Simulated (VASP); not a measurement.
# Pd (Fm-3m) in VASP: notebook

Pd is run at these levels: PBE; tasks: single point, relaxation of the atoms.

Everything below comes from runs of VASP 6.6.1. Logs are shortened: lines on timing, memory, paths and dates and some standing lists are left out, and cuts for length are marked.

## Step 1: The cell of the first run

It takes space group Fm-3m (No. 225, cubic). The conventional cell has a = 3.940 Å, b = 3.940 Å, c = 3.940 Å, α = 90.00°, β = 90.00°, γ = 90.00°. Within 3.7 Å of Pd (site symmetry m-3m) lie 12 Pd at 2.79 Å.

## Step 2: Single point, PBE

INCAR reads:

```
SYSTEM = Pd
  PREC = Accurate
  ENCUT = 500
  EDIFF = 1E-6
  ISMEAR = -1
  SIGMA = 0.1
  LREAL = .FALSE.
  LASPH = .TRUE.
  NELM = 120
  ALGO = Normal
  ISIF = 2
  LWAVE = .FALSE.
  LCHARG = .TRUE.
  GGA = PE
  LELF = .TRUE.
  LVHAR = .TRUE.
  NBANDS = 11
  GGA_COMPAT = .FALSE.
```

KPOINTS reads:

```
Automatic mesh
0
G
  15 15 15
  0 0 0
```

POSCAR reads:

```
Pd
1.0
    0.0000000000      1.9700400000      1.9700400000
    1.9700400000      0.0000000000      1.9700400000
    1.9700400000      1.9700400000      0.0000000000
Pd
1
Direct
    0.0000000000      0.0000000000      0.0000000000
```

Potentials or basis: VASP PAW PBE potentials, release 64 (Pd).

Launch:

```
cat potpaw_PBE.64/Pd/POTCAR > POTCAR
mpirun -np 1 vasp_std > vasp.out
```

OUTCAR:

```text
SYSTEM = Pd
   PREC = Accurate
   ENCUT = 500
   EDIFF = 1E-6
   ISMEAR = -1
   LREAL = .FALSE.
   LASPH = .TRUE.
   NELM = 120
   ISIF = 2
   GGA = PE

 ion  position               nearest neighbor table
   1  0.000  0.000  0.000-

  LATTYP: Found a face centered cubic cell.
 ALAT       =     3.9400800000

  Lattice vectors:

 A1 = (   0.0000000000,   1.9700400000,   1.9700400000)
 A2 = (   1.9700400000,   0.0000000000,   1.9700400000)
 A3 = (   1.9700400000,   1.9700400000,   0.0000000000)

Analysis of symmetry for initial positions (statically):
=====================================================================
 Subroutine PRICEL returns:
 Original cell was already a primitive cell.

 Routine SETGRP: Setting up the symmetry group for a
 face centered cubic supercell.

 Subroutine GETGRP returns: Found 48 space group operations
 (whereof 48 operations were pure point group operations)
 out of a pool of 48 trial point group operations.

The static configuration has the point symmetry O_h .

Analysis of symmetry for dynamics (positions and initial velocities):
=====================================================================
 Subroutine PRICEL returns:
 Original cell was already a primitive cell.

 Routine SETGRP: Setting up the symmetry group for a
 face centered cubic supercell.

 Subroutine GETGRP returns: Found 48 space group operations
 (whereof 48 operations were pure point group operations)
 out of a pool of 48 trial point group operations.

The dynamic configuration has the point symmetry O_h .

 Subroutine INISYM returns: Found 48 space group operations
 (whereof 48 operations are pure point group operations),
 and found     1 'primitive' translations

----------------------------------------------------------------------------------------

                                     Primitive cell

  volume of cell :      15.2917

  direct lattice vectors                    reciprocal lattice vectors
     0.000000000  1.970040000  1.970040000    -0.253801953  0.253801953  0.253801953
     1.970040000  0.000000000  1.970040000     0.253801953 -0.253801953  0.253801953
     1.970040000  1.970040000  0.000000000     0.253801953  0.253801953 -0.253801953

  length of vectors
     2.786057286  2.786057286  2.786057286     0.439597878  0.439597878  0.439597878

  position of ions in fractional coordinates (direct lattice)
     0.000000000  0.000000000  0.000000000

  ion indices of the primitive-cell ions
   primitive index   ion index
                 1           1

----------------------------------------------------------------------------------------

 KPOINTS: Automatic mesh

Automatic generation of k-mesh.
 Grid dimensions read from file:
 generate k-points for:   15   15   15

 Generating k-lattice:

  Cartesian coordinates                     Fractional coordinates (reciprocal lattice)
    -0.016920130  0.016920130  0.016920130     0.066666667  0.000000000  0.000000000
     0.016920130 -0.016920130  0.016920130     0.000000000  0.066666667  0.000000000
     0.016920130  0.016920130 -0.016920130     0.000000000  0.000000000  0.066666667

  Length of vectors
     0.029306525  0.029306525  0.029306525

  Shift w.r.t. Gamma in fractional coordinates (k-lattice)
     0.000000000  0.000000000  0.000000000

 Subroutine IBZKPT returns following result:
 ===========================================

 Found    120 irreducible k-points:

 Following reciprocal coordinates:
            Coordinates               Weight
  0.000000  0.000000  0.000000      1.000000
  0.066667  0.000000  0.000000      8.000000
  0.133333  0.000000  0.000000      8.000000
  0.200000  0.000000  0.000000      8.000000
  0.266667  0.000000  0.000000      8.000000
  0.333333  0.000000  0.000000      8.000000
[... 16 lines left out ...]
  0.133333  0.133333  0.000000      6.000000
  0.200000  0.133333  0.000000     24.000000
 [... further k-points ...]
   k-points           NKPTS =    120   k-points in BZ     NKDIM =    120   number of bands    NBANDS=     11
   number of dos      NEDOS =    301   number of ions     NIONS =      1
   total plane-waves  NPLWV =   8000
   dimension x,y,z NGX =    20 NGY =   20 NGZ =   20
   dimension x,y,z NGXF=    40 NGYF=   40 NGZF=   40
   ions per type =               1
   NGX,Y,Z   is equivalent  to a cutoff of  11.93, 11.93, 11.93 a.u.
   NGXF,Y,Z  is equivalent  to a cutoff of  23.87, 23.87, 23.87 a.u.
 SYSTEM =  Pd
   PREC   = accura    normal or accurate (medium, high low for compatibility)
   ISTART =      0    job   : 0-new  1-cont  2-samecut
   ICHARG =      2    charge: 1-file 2-atom 10-const
   ISPIN  =      1    spin polarized calculation?
   LNONCOLLINEAR =      F non collinear calculations
   LSORBIT =      F    spin-orbit coupling
   LASPH  =      T    aspherical Exc in radial PAW
   ENCUT  =  500.0 eV  36.75 Ry    6.06 a.u.   5.08  5.08  5.08*2*pi/ulx,y,z
   NELM   =    120;   NELMIN=  2; NELMDL= -5     # of ELM steps
   EDIFF  = 0.1E-05   stopping-criterion for ELM
   LREAL  =      F    real-space projection
[... 7 lines left out ...]
   TEBEG  =    0.0;   TEEND  =   0.0 temperature during run
   PSTRESS=    0.0 pullay stress
   NELECT =      10.0000    total number of electrons
   NUPDOWN=      -1.0000    fix difference up-down
   EMIN   =  10.00;   EMAX   =-10.00  energy-range for DOS
   EFERMI =   0.00;   METHOD = LEGACY
   ISMEAR =    -1;   SIGMA  =   0.10  broadening in eV -4-tet -1-fermi 0-gaus
   EFERMI_NEDOS =   21; number of points for ismear=-14 and -15
   IALGO  =     38    algorithm
   IMIX   =      4    mixing-type and parameters
     AMIX     =   0.40;   BMIX     =  1.00
     AMIX_MAG =   1.60;   BMIX_MAG =  1.00
  volume/ion in A,a.u.               =      15.29       103.19
  Fermi-wavevector in a.u.,A,eV,Ry     =   1.420986  2.685274 27.472899  2.019201
  Thomas-Fermi vector in A             =   2.541843
   LORBIT       =      0    0 simple, 1 ext, 2 COOP (PROOUT), +10 PAW based schemes
   GGA     = PE    functional components
   LHFCALC =     F    Hartree Fock is set to
   AEXX    =    0.0000 exact exchange contribution
   IVDW    =     0    specifies the selected vdW correction
   LEPSILON=     F    determine dielectric tensor
   LRPA    =     F    only Hartree local field effects (RPA)
 non-spin polarized calculation
  energy-cutoff  :      500.00
  volume of cell :       15.29
 maximum number of plane-waves:       397
   NGX = 11   NGY = 11   NGZ = 11

 number of electron      10.0000000 magnetization

 number of electron       9.9999995 magnetization

 Free energy of the ion-electron system (eV)
  ---------------------------------------------------
  ext. energy  EPLUGINS =         0.00000000
  ---------------------------------------------------
  free energy    TOTEN  =        -5.25664015 eV

  energy without entropy =       -5.19363800  energy(sigma->0) =       -5.22513907

 E-fermi :   9.2026     XC(G=0): -12.9618

 val. band max:        9.1952980846   @ k =  -0.4667   0.3333   0.0667
 cond. band min:       9.2172924220   @ k =   0.4667   0.2000   0.0000
 fundamental gap:      0.0219943374
 Fermi energy:         9.2025667446

 k-point     1 :       0.0000    0.0000    0.0000
  band No.  band energies     occupation
      1       2.3222      2.00000
      2       6.5047      2.00000
      3       6.5047      2.00000
      4       6.5047      2.00000
      5       8.0198      1.99999
      6       8.0198      1.99999
      7      26.3566      0.00000
      8      30.9260      0.00000
      9      30.9260      0.00000
     10      30.9260      0.00000
     11      35.4967      0.00000

 k-point     2 :       0.0667    0.0000    0.0000
  band No.  band energies     occupation
      1       2.4785      2.00000
      2       6.4515      2.00000
      3       6.5575      2.00000
      4       6.5575      2.00000
      5       7.9952      1.99999
      6       7.9952      1.99999
      7      26.5076      0.00000
      8      29.8871      0.00000
      9      31.0946      0.00000
     10      31.0946      0.00000
     11      35.6306      0.00000

 k-point     3 :       0.1333    0.0000    0.0000
  band No.  band energies     occupation
      1       2.9221      2.00000
      2       6.3323      2.00000
      3       6.6849      2.00000
      4       6.6849      2.00000
      5       7.9558      1.99999
      6       7.9558      1.99999
      7      26.6814      0.00000
      8      28.0584      0.00000
      9      31.5544      0.00000
     10      31.5544      0.00000
     11      35.6771      0.00000

 k-point     4 :       0.2000    0.0000    0.0000
  band No.  band energies     occupation
      1       3.5464      2.00000
      2       6.2873      2.00000
      3       6.7868      2.00000
      4       6.7868      2.00000
      5       8.0062      1.99999
      6       8.0062      1.99999
      7      25.1809      0.00000
      8      27.5138      0.00000
      9      32.1309      0.00000
     10      32.1309      0.00000
     11      34.6477      0.00000

 k-point     5 :       0.2667    0.0000    0.0000
  band No.  band energies     occupation
      1       4.0753      2.00000
      2       6.6209      2.00000
      3       6.7639      2.00000
      4       6.7639      2.00000
      5       8.2399      1.99987
      6       8.2399      1.99987
      7      22.8000      0.00000
      8      27.2061      0.00000
      9      32.3025      0.00000
     10      32.3025      0.00000
     11      34.8087      0.00000

 k-point     6 :       0.3333    0.0000    0.0000
  band No.  band energies     occupation
      1       4.2512      2.00000
      2       6.6527      2.00000
      3       6.6527      2.00000
      4       7.5835      2.00000
      5       8.5923      1.99554
      6       8.5923      1.99554
      7      20.3473      0.00000
      8      26.6001      0.00000
      9      31.5250      0.00000
     10      31.5250      0.00000
     11      35.1446      0.00000

 k-point     7 :       0.4000    0.0000    0.0000
  band No.  band energies     occupation
      1       4.2215      2.00000
      2       6.5380      2.00000
      3       6.5380      2.00000
      4       8.9260      1.88158
      5       8.9260      1.88158
      6       8.9283      1.87896
      7      18.0799      0.00000
      8      26.0483      0.00000
      9      30.5718      0.00000
     10      30.5718      0.00000
     11      35.6069      0.00000

 k-point     8 :       0.4667    0.0000    0.0000
  band No.  band energies     occupation
      1       4.1724      2.00000
      2       6.4701      2.00000
      3       6.4701      2.00000
      4       9.1265      1.36298
      5       9.1265      1.36298
      6      10.0847      0.00030
      7      16.4746      0.00000
      8      25.7425      0.00000
      9      30.0105      0.00000
     10      30.0105      0.00000
     11      35.9074      0.00000
[... 141 lines left out ...]
 k-point    19 :      -0.2667    0.0667    0.0000
  band No.  band energies     occupation
      1       4.2994      2.00000
      2       6.5678      2.00000
      3       6.8039      2.00000
      4       6.8070      2.00000
      5       8.0987      1.99997
      6       8.7998      1.96500
      7      22.0656      0.00000
      8      26.9120      0.00000
      9      30.2955      0.00000
     10      33.6602      0.00000
     11      33.6752      0.00000

 k-point    20 :      -0.2000    0.0667    0.0000
  band No.  band energies     occupation
      1       3.8806      2.00000
      2       6.1968      2.00000
      3       6.8280      2.00000
      4       6.8744      2.00000
      5       7.8084      2.00000
      6       8.3765      1.99948
      7      24.5059      0.00000
      8      27.3070      0.00000
      9      30.8132      0.00000
     10      33.1769      0.00000
     11      33.6662      0.00000

 k-point    21 :      -0.1333    0.0667    0.0000
  band No.  band energies     occupation
      1       3.2484      2.00000
      2       6.2085      2.00000
      3       6.7813      2.00000
      4       6.7964      2.00000
      5       7.7676      2.00000
      6       8.1383      1.99995
      7      26.5553      0.00000
      8      27.5096      0.00000
      9      30.6279      0.00000
     10      32.6260      0.00000
     11      34.3174      0.00000

 k-point    22 :      -0.0667    0.0667    0.0000
  band No.  band energies     occupation
      1       2.7320      2.00000
      2       6.3497      2.00000
      3       6.6309      2.00000
      4       6.6688      2.00000
      5       7.8785      2.00000
      6       8.0494      1.99998
      7      26.7135      0.00000
      8      28.9249      0.00000
      9      30.6236      0.00000
     10      31.7302      0.00000
     11      36.0974      0.00000

 k-point    23 :       0.1333    0.1333    0.0000
  band No.  band energies     occupation
      1       3.1233      2.00000
      2       6.0921      2.00000
      3       6.8693      2.00000
      4       6.8693      2.00000
      5       7.6180      2.00000
      6       8.1904      1.99992
      7      27.1568      0.00000
      8      29.0073      0.00000
      9      29.9876      0.00000
     10      29.9876      0.00000
     11      35.5939      0.00000

 k-point    24 :       0.2000    0.1333    0.0000
  band No.  band energies     occupation
      1       3.6074      2.00000
      2       5.9098      2.00000
      3       6.9945      2.00000
      4       7.0459      2.00000
      5       7.5720      2.00000
      6       8.2863      1.99979
      7      26.9803      0.00000
      8      27.8397      0.00000
      9      29.4393      0.00000
     10      30.3173      0.00000
     11      35.3064      0.00000

 [... further k-points ...]

------------------------ aborting loop because EDIFF is reached ----------------------------------------

  FORCE on cell =-STRESS in cart. coord.  units (eV):
  Direction    XX          YY          ZZ          XY          YZ          ZX
  --------------------------------------------------------------------------------------
  -------------------------------------------------------------------------------------
  Total        0.0315150      0.0315150      0.0315150      0.0000000      0.0000000     -0.0000000
  in kB        3.3019709      3.3019709      3.3019709      0.0000000      0.0000000     -0.0000000
  external PRESSURE =       3.3019709 kB  Pullay stress =       0.0000000 kB

 VOLUME and BASIS-vectors are now :
 -----------------------------------------------------------------------------
  energy-cutoff  :      500.00
  volume of cell :       15.29
      direct lattice vectors                 reciprocal lattice vectors
     0.000000000  1.970040000  1.970040000    -0.253801953  0.253801953  0.253801953
     1.970040000  0.000000000  1.970040000     0.253801953 -0.253801953  0.253801953
     1.970040000  1.970040000  0.000000000     0.253801953  0.253801953 -0.253801953

 POSITION                                       TOTAL-FORCE (eV/Angst)
 -----------------------------------------------------------------------------------
      0.00000      0.00000      0.00000         0.000000     -0.000000      0.000000
 -----------------------------------------------------------------------------------
    total drift:                                0.000000      0.000000      0.000000

  FREE ENERGIE OF THE ION-ELECTRON SYSTEM (eV)
  ---------------------------------------------------
  free  energy   TOTEN  =        -5.2566401478 eV

  energy  without entropy=       -5.1936379978  energy(sigma->0) =       -5.22513907
```

Run time: 21 s. Hardware: 1 thread of Intel Xeon 8481C, shared host; peak memory 0.13 GiB.

What came out:

* Free energy: -5.2566 eV
* Pressure: 0.3 GPa
* Band gap on the k mesh: zero (bands 5 and 6 overlap by 1.46 eV)

## Step 3: Relaxation of the atoms, PBE

INCAR reads:

```
  PREC = Accurate
  ENCUT = 450
  EDIFF = 1E-7
  ISMEAR = -1
  SIGMA = 0.1
  LREAL = F
  LASPH = T
  NELM = 120
  ALGO = Normal
  ISIF = 2
  LWAVE = F
  LCHARG = F
  GGA = PE
  IBRION = 2
  NSW = 80
  EDIFFG = -0.03
  GGA_COMPAT = F
  NELMIN = 4
```

KPOINTS reads:

```
regular mesh
0
Gamma
  15 15 15
```

POSCAR is that of step 2.

Potentials or basis: VASP PAW PBE potentials, release 64 (Pd).

Launch:

```
cat potpaw_PBE.64/Pd/POTCAR > POTCAR
mpirun -np 1 vasp_std > vasp.out
```

Wall time 19 s (1 thread of Intel Xeon 8481C, shared host); peak memory 0.13 GiB.

The run converged. Its results:

- Free energy: -5.2566 eV
- Pressure after relaxing: 0.3 GPa
- Band gap on the k mesh: zero (bands 5 and 6 overlap by 1.46 eV)

Final structure:
```xyz
1
Lattice="0.0000 1.9700 1.9700 1.9700 0.0000 1.9700 1.9700 1.9700 0.0000" Properties=species:S:1:pos:R:3 pbc="T T T"
Pd    0.0000    0.0000    0.0000
```

Levels at points of the mesh, in eV from the Fermi level:
```tsv
k point	band 3	band 4	band 5	band 6	band 7	band 8
(0.00, 0.00, 0.00)	-2.70	-2.70	-1.18	-1.18	17.15	21.72
```

The gap in the log of VASP goes by the Fermi energy; the results here count the filled bands.